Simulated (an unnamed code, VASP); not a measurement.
**TiNb3B in VASP and in the unnamed code**

```
Ti Nb B
1.0
     4.07949    0.00000    0.00000
    -2.03975    3.53294    0.00000
     0.00000    0.00000    4.71923
Ti Nb B
1 3 1
Direct
  0.00000 0.00000 0.50000
  0.45771 0.00000 0.50000
  0.00000 0.45771 0.50000
  0.54229 0.54229 0.50000
  0.00000 0.00000 0.00000
```

Alike in both runs: task relaxation of cell and atoms; functional PBE; k mesh 6 × 6 × 4; occupations gaussian, width 0.1 eV; no spin polarisation.

```csv
,VASP,unnamed code
version,VASP 6.6.1,unnamed code
potentials or method,"VASP PAW PBE potentials, release 64 (Ti_sv, Nb_sv, B)","scalar-relativistic, plane waves, PAW"
plane-wave cutoff (eV),600,420
valence electrons in the cell,54,54
```

|  | VASP | unnamed code | unnamed code less VASP |
| --- | --- | --- | --- |
| gap on the k mesh at the Fermi level, each at its own relaxed structure (eV) | none | none | - |
| relaxed volume (Å³/atom) | 20.76 | 20.80 | +0.038 |
| relaxed length of the cell vector where the two differ most in proportion (Å) | 4.096 | 4.088 | -0.0081 |

A gap of «none» marks a metal or a gap that the smearing closes.

Noted on VASP's run: the volume moved by over 15 %.

Run times:

|  | VASP | unnamed code |
| --- | --- | --- |
| wall time | not given | 81 s |
| run on | 1 core | 1 thread |
| processor | Intel Xeon 6975P-C (Granite Rapids) | AMD EPYC 7R43 (Zen 3) |
| launch command | `mpirun -np 1 vasp_std > vasp.out` | `dft run input.yaml --threads 1 --pin off --max-ram 2560MiB --backend cpu --events-out ev --progress --plain --runs-dir out` |

Each time is that of a single run on a shared host, so it is rough. The unnamed code's time covers its whole relaxation, of 21 steps. The unnamed code was a development build. These times show the scale of the cost.
